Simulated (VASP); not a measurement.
# InSb in VASP: a series of runs

The runs below take InSb through single point, with PBE+D3(BJ).

Program: VASP 6.6.1. These are calculated values, not measurements. Logs are shortened: lines on timing, memory, paths and dates and some standing lists are left out, and cuts for length are marked.

### 1 The cell of the first run

The cell holds a slab with vacuum, 4 atoms: a = 4.645 Å, b = 4.645 Å, c = 19.049 Å, α = 90.00°, β = 90.00°, γ = 120.00°.

### 2 Single point, PBE+D3(BJ) (layers slid over each other, then relaxed in part)

INCAR reads:

```
SYSTEM = InSb
ALGO = Normal
DIPOL = 0.5 0.5 0.355
EDIFF = 1E-6
ENCUT = 400
GGA = PE
GGA_COMPAT = .False.
IDIPOL = 3
ISIF = 2
ISMEAR = 0
IVDW = 12
LASPH = .True.
LCHARG = .True.
LDIPOL = .True.
LELF = .True.
LREAL = .False.
LVACPOTAV = .True.
LVHAR = .True.
LWAVE = .False.
NBANDS = 26
NELM = 120
NELMDL = -8
PREC = Accurate
SIGMA = 0.05
```

KPOINTS reads:

```
k-points
0
Gamma
  6 6 1
  0 0 0
```

POSCAR reads:

```
InSb
1.0
    4.6453220799      0.0000000000      0.0000000000
   -2.3226610400      4.0229669299      0.0000000000
    0.0000000000      0.0000000000     19.0491156800
In Sb
2 2
Direct
    0.3333333333      0.6666666667      0.2875765290
    1.3333333333      0.6666666667      0.4724466970
    0.6666666667      0.3333333333      0.2362314385
    1.0000000000      1.0000000000      0.4219959625
```

Potentials or basis: VASP PAW PBE potentials, release 64 (In_d, Sb).

On the command line:

```sh
$ cat potpaw_PBE.64/In_d/POTCAR potpaw_PBE.64/Sb/POTCAR > POTCAR
$ mpirun -np 1 vasp_std > vasp.out
```

OUTCAR:

```text
SYSTEM = InSb
   EDIFF = 1E-6
   ENCUT = 400
   GGA = PE
   ISIF = 2
   ISMEAR = 0
   IVDW = 12
   LASPH = .True.
   LREAL = .False.
   NELM = 120
   NELMDL = -8
   PREC = Accurate
 IVDW          = 12

 ion  position               nearest neighbor table
   1  0.333  0.667  0.288-   3 2.85   3 2.85   3 2.85   2 3.52   4 3.71   4 3.71   4 3.71
   2  0.333  0.667  0.472-   4 2.85   4 2.85   4 2.85   1 3.52
   3  0.667  0.333  0.236-   1 2.85   1 2.85   1 2.85
   4  0.000  0.000  0.422-   2 2.85   2 2.85   2 2.85   1 3.71   1 3.71   1 3.71

  LATTYP: Found a hexagonal cell.
 ALAT       =     4.6453220799
 C/A-ratio  =     4.1007093485

  Lattice vectors:

 A1 = (   4.6453220799,   0.0000000000,   0.0000000000)
 A2 = (  -2.3226610400,   4.0229669299,   0.0000000000)
 A3 = (   0.0000000000,   0.0000000000,  19.0491156800)

Analysis of symmetry for initial positions (statically):
=====================================================================
 Subroutine PRICEL returns:
 Original cell was already a primitive cell.

 Routine SETGRP: Setting up the symmetry group for a
 hexagonal supercell.

 Subroutine GETGRP returns: Found  6 space group operations
 (whereof  6 operations were pure point group operations)
 out of a pool of 24 trial point group operations.

The static configuration has the point symmetry C_3v.

Analysis of symmetry for dynamics (positions and initial velocities):
=====================================================================
 Subroutine PRICEL returns:
 Original cell was already a primitive cell.

 Routine SETGRP: Setting up the symmetry group for a
 hexagonal supercell.

 Subroutine GETGRP returns: Found  6 space group operations
 (whereof  6 operations were pure point group operations)
 out of a pool of 24 trial point group operations.

The dynamic configuration has the point symmetry C_3v.

 Subroutine INISYM returns: Found  6 space group operations
 (whereof  6 operations are pure point group operations),
 and found     1 'primitive' translations

----------------------------------------------------------------------------------------

                                     Primitive cell

  volume of cell :     355.9894

  direct lattice vectors                    reciprocal lattice vectors
     4.645322080  0.000000000  0.000000000     0.215270326  0.124286381  0.000000000
    -2.322661040  4.022966930  0.000000000     0.000000000  0.248572762  0.000000000
     0.000000000  0.000000000 19.049115680     0.000000000  0.000000000  0.052495875

  length of vectors
     4.645322080  4.645322080 19.049115680     0.248572762  0.248572762  0.052495875

  position of ions in fractional coordinates (direct lattice)
     0.333333333  0.666666667  0.287576529
     0.333333333  0.666666667  0.472446697
     0.666666667  0.333333333  0.236231438
     0.000000000  0.000000000  0.421995962

  ion indices of the primitive-cell ions
   primitive index   ion index
                 1           1
                 2           2
                 3           3
                 4           4

----------------------------------------------------------------------------------------

 KPOINTS: k-points

Automatic generation of k-mesh.
 Grid dimensions read from file:
 generate k-points for:    6    6    1

 Generating k-lattice:

  Cartesian coordinates                     Fractional coordinates (reciprocal lattice)
     0.035878388  0.020714397  0.000000000     0.166666667  0.000000000  0.000000000
     0.000000000  0.041428794  0.000000000     0.000000000  0.166666667  0.000000000
     0.000000000  0.000000000  0.052495875     0.000000000  0.000000000  1.000000000

  Length of vectors
     0.041428794  0.041428794  0.052495875

  Shift w.r.t. Gamma in fractional coordinates (k-lattice)
     0.000000000  0.000000000  0.000000000

 Subroutine IBZKPT returns following result:
 ===========================================

 Found      7 irreducible k-points:

 Following reciprocal coordinates:
            Coordinates               Weight
  0.000000  0.000000  0.000000      1.000000
  0.166667 -0.000000  0.000000      6.000000
  0.333333  0.000000  0.000000      6.000000
  0.500000  0.000000  0.000000      3.000000
  0.166667  0.166667  0.000000      6.000000
  0.333333  0.166667  0.000000     12.000000
  0.333333  0.333333  0.000000      2.000000
   k-points           NKPTS =      7   k-points in BZ     NKDIM =      7   number of bands    NBANDS=     26
   number of dos      NEDOS =    301   number of ions     NIONS =      4
   total plane-waves  NPLWV = 113400
   dimension x,y,z NGX =    30 NGY =   30 NGZ =  126
   dimension x,y,z NGXF=    60 NGYF=   60 NGZF=  252
   ions per type =               2   2
   NGX,Y,Z   is equivalent  to a cutoff of  10.74, 10.74, 11.00 a.u.
   NGXF,Y,Z  is equivalent  to a cutoff of  21.47, 21.47, 21.99 a.u.
 SYSTEM =  InSb
   PREC   = accura    normal or accurate (medium, high low for compatibility)
   ISTART =      0    job   : 0-new  1-cont  2-samecut
   ICHARG =      2    charge: 1-file 2-atom 10-const
   ISPIN  =      1    spin polarized calculation?
   LNONCOLLINEAR =      F non collinear calculations
   LSORBIT =      F    spin-orbit coupling
   LASPH  =      T    aspherical Exc in radial PAW
   ENCUT  =  400.0 eV  29.40 Ry    5.42 a.u.   7.58  7.58 31.06*2*pi/ulx,y,z
   NELM   =    120;   NELMIN=  2; NELMDL= -8     # of ELM steps
   EDIFF  = 0.1E-05   stopping-criterion for ELM
   LREAL  =      F    real-space projection
   EDIFFG = 0.1E-04   stopping-criterion for IOM
   NSW    =      0    number of steps for IOM
   IBRION =     -1    ionic relax: 0-MD 1-quasi-New 2-CG
   NFREE  =      0    steps in history (QN), initial steepest desc. (CG)
   ISIF   =      2    stress and relaxation
   ISYM   =      2    0-nonsym 1-usesym 2-fastsym
   POTIM  = 0.5000    time-step for ionic-motion
   TEBEG  =    0.0;   TEEND  =   0.0 temperature during run
   PSTRESS=    0.0 pullay stress
   NELECT =      36.0000    total number of electrons
   NUPDOWN=      -1.0000    fix difference up-down
   EMIN   =  10.00;   EMAX   =-10.00  energy-range for DOS
   EFERMI =   0.00;   METHOD = LEGACY
   ISMEAR =     0;   SIGMA  =   0.05  broadening in eV -4-tet -1-fermi 0-gaus
   EFERMI_NEDOS =   21; number of points for ismear=-14 and -15
   IALGO  =     38    algorithm
   IMIX   =      4    mixing-type and parameters
     AMIX     =   0.40;   BMIX     =  1.00
     AMIX_MAG =   1.60;   BMIX_MAG =  1.00
  volume/ion in A,a.u.               =      89.00       600.58
  Fermi-wavevector in a.u.,A,eV,Ry     =   0.762717  1.441326  7.915011  0.581737
  Thomas-Fermi vector in A             =   1.862240
   LORBIT       =      0    0 simple, 1 ext, 2 COOP (PROOUT), +10 PAW based schemes
   GGA     = PE    functional components
   LHFCALC =     F    Hartree Fock is set to
   AEXX    =    0.0000 exact exchange contribution
   IVDW    =    12    specifies the selected vdW correction
   LEPSILON=     F    determine dielectric tensor
   LRPA    =     F    only Hartree local field effects (RPA)
 non-spin polarized calculation
 Gauss-broadening in eV      SIGMA  =   0.05
  energy-cutoff  :      400.00
  volume of cell :      355.99
 maximum number of plane-waves:      6493
   NGX = 15   NGY = 15   NGZ = 63

 number of electron      36.0000010 magnetization

 dipolmoment           0.000000      0.000000     -0.095840 electrons x Angstroem

 Free energy of the ion-electron system (eV)
  ---------------------------------------------------
  ext. energy  EPLUGINS =         0.00000000
  ---------------------------------------------------
  free energy    TOTEN  =       -12.47316803 eV

  energy without entropy =      -12.47311548  energy(sigma->0) =      -12.47314175

 E-fermi :  -1.0655     XC(G=0):  -4.0242

 val. band max:       -1.1751953709   @ k =   0.3333   0.3333   0.0000
 cond. band min:      -0.9637884560   @ k =   0.0000   0.0000   0.0000
 fundamental gap:      0.2114069149
 Fermi energy:        -1.0655483433

 k-point     1 :       0.0000    0.0000    0.0000
  band No.  band energies     occupation
      1     -15.3846      2.00000
      2     -15.3300      2.00000
      3     -15.3300      2.00000
      4     -15.2561      2.00000
      5     -15.2561      2.00000
      6     -15.2034      2.00000
[... 18 lines left out ...]
     25       2.9069      0.00000
     26       3.0912      0.00000

 k-point     2 :       0.1667   -0.0000    0.0000
  band No.  band energies     occupation
      1     -15.3812      2.00000
      2     -15.3381      2.00000
      3     -15.3296      2.00000
      4     -15.2586      2.00000
      5     -15.2509      2.00000
      6     -15.2025      2.00000
[... 18 lines left out ...]
     25       3.5135      0.00000
     26       3.5883      0.00000

 k-point     3 :       0.3333    0.0000    0.0000
  band No.  band energies     occupation
      1     -15.3779      2.00000
      2     -15.3508      2.00000
      3     -15.3293      2.00000
      4     -15.2634      2.00000
      5     -15.2398      2.00000
      6     -15.2099      2.00000
[... 18 lines left out ...]
     25       4.2465      0.00000
     26       4.4713      0.00000

 k-point     4 :       0.5000    0.0000    0.0000
  band No.  band energies     occupation
      1     -15.3800      2.00000
      2     -15.3532      2.00000
      3     -15.3294      2.00000
      4     -15.2657      2.00000
      5     -15.2340      2.00000
      6     -15.2163      2.00000
[... 18 lines left out ...]
     25       4.6064      0.00000
     26       5.1943      0.00000

 k-point     5 :       0.1667    0.1667    0.0000
  band No.  band energies     occupation
      1     -15.3772      2.00000
      2     -15.3484      2.00000
      3     -15.3300      2.00000
      4     -15.2609      2.00000
      5     -15.2440      2.00000
      6     -15.2061      2.00000
[... 18 lines left out ...]
     25       3.8431      0.00000
     26       4.1542      0.00000

 k-point     6 :       0.3333    0.1667    0.0000
  band No.  band energies     occupation
      1     -15.3767      2.00000
      2     -15.3541      2.00000
      3     -15.3313      2.00000
      4     -15.2627      2.00000
      5     -15.2373      2.00000
      6     -15.2133      2.00000
[... 18 lines left out ...]
     25       4.3354      0.00000
     26       4.9988      0.00000

 k-point     7 :       0.3333    0.3333    0.0000
  band No.  band energies     occupation
      1     -15.3748      2.00000
      2     -15.3558      2.00000
      3     -15.3333      2.00000
      4     -15.2603      2.00000
      5     -15.2384      2.00000
      6     -15.2135      2.00000
[... 18 lines left out ...]
     25       4.8852      0.00000
     26       4.9188      0.00000

------------------------ aborting loop because EDIFF is reached ----------------------------------------

 Edisp (eV)   -0.91926

 E8    (eV) :    -0.4626

  FORCE on cell =-STRESS in cart. coord.  units (eV):
  Direction    XX          YY          ZZ          XY          YZ          ZX
  --------------------------------------------------------------------------------------
  -------------------------------------------------------------------------------------
  Total      -1.42235    -1.42235    -0.03752     0.00000     0.00000     0.00000
  in kB      -6.40145    -6.40145    -0.16887     0.00000     0.00000     0.00000
  external pressure =       -4.32 kB  Pullay stress =        0.00 kB

 VOLUME and BASIS-vectors are now :
 -----------------------------------------------------------------------------
  energy-cutoff  :      400.00
  volume of cell :      355.99
      direct lattice vectors                 reciprocal lattice vectors
     4.645322080  0.000000000  0.000000000     0.215270326  0.124286381  0.000000000
    -2.322661040  4.022966930  0.000000000     0.000000000  0.248572762  0.000000000
     0.000000000  0.000000000 19.049115680     0.000000000  0.000000000  0.052495875

 POSITION                                       TOTAL-FORCE (eV/Angst)
 -----------------------------------------------------------------------------------
     -0.00000      2.68198      5.47808         0.000000      0.000000      0.001693
     -0.00000      2.68198      8.99969         0.000000      0.000000      0.003928
      2.32266      1.34099      4.50000        -0.000000      0.000000     -0.003513
      0.00000      0.00000      8.03865        -0.000000     -0.000000     -0.002109
 -----------------------------------------------------------------------------------
    total drift:                               -0.000000     -0.000000     -0.001695

  FREE ENERGIE OF THE ION-ELECTRON SYSTEM (eV)
  ---------------------------------------------------
  free  energy   TOTEN  =       -13.3924239853 eV

  energy  without entropy=      -13.3923714374  energy(sigma->0) =      -13.39239771

 vacuum level on the upper side and lower side of the slab         3.122         4.050
```

It took 1.7 min on 1 thread of Intel Xeon 8481C, shared host; peak memory 0.34 GiB.

What came out:

```yaml
Free_energy: -13.3924 eV
Largest_force: 0.004 eV/Å
Band_gap_on_the_k_mesh: zero (bands 18 and 19 overlap by 0.21 eV)
Dispersion_energy_per_atom: -0.230 eV
```

Forces in eV/Å, atoms in the order of the input:
```
In   0.000  0.000  0.002
In   0.000  0.000  0.004
Sb   0.000  0.000 -0.004
Sb   0.000  0.000 -0.002
```

Caveat: the cell differs from its parent crystal (layers slid over each other, then relaxed in part); spin-orbit coupling is left out, which moves the levels of the heavy elements.

### 3 Single point, PBE+D3(BJ)

INCAR reads:

```
PREC = Accurate ; ENCUT = 400
EDIFF = 1E-6 ; ISMEAR = 0
SIGMA = 0.05 ; LREAL = F
LASPH = T ; NELM = 120
ALGO = Normal ; ISIF = 2
LWAVE = F ; LCHARG = F
LDIPOL = T ; IDIPOL = 3
DIPOL = 0.5 0.5 0.361 ; GGA = PE
IVDW = 12 ; NBANDS = 26
GGA_COMPAT = F ; NELMDL = -8
```

KPOINTS reads:

```
regular mesh
0
Gamma
  6 6 1
```

POSCAR reads:

```
InSb
1.0
    4.6453220799      0.0000000000      0.0000000000
   -2.3226610400      4.0229669299      0.0000000000
    0.0000000000      0.0000000000     19.0491156800
In Sb
2 2
Direct
    0.3333333333      0.6666666667      0.2837483116
    0.6666666667      0.3333333333      0.4797163435
    0.6666666667      0.3333333333      0.2362314385
    0.3333333333      0.6666666667      0.4428874944
```

Potentials or basis: VASP PAW PBE potentials, release 64 (In_d, Sb).

On the command line:

```sh
$ cat potpaw_PBE.64/In_d/POTCAR potpaw_PBE.64/Sb/POTCAR > POTCAR
$ mpirun -np 1 vasp_std > vasp.out
```

Run time: 3.7 min. Hardware: 1 thread of Intel Xeon 8481C, shared host; peak memory 0.34 GiB.

Results (log left out):

```
Free energy                : -13.4400 eV
Largest force              : 0.006 eV/Å
Band gap on the k mesh     : zero (filled and empty bands touch)
Dispersion energy per atom : -0.218 eV
```

Forces on the atoms (eV/Å):
```
In   0.000  0.000  0.002
In   0.000  0.000  0.004
Sb   0.000  0.000  0.000
Sb   0.000  0.000 -0.006
```

Levels at points of the mesh, in eV from the Fermi level:
```
           k point  band 15  band 16  band 17  band 18  band 19  band 20  band 21  band 22
(0.00, 0.00, 0.00)    -1.27    -1.27    -0.20     0.02     0.02     0.75     1.79     2.88
(0.50, 0.00, 0.00)    -2.43    -2.28    -1.11    -0.51     0.04     1.18     1.76     2.98
```

Caveat: spin-orbit coupling is left out, which moves the levels of the heavy elements.

The gap in the log of VASP goes by the Fermi energy; the results here count the filled bands.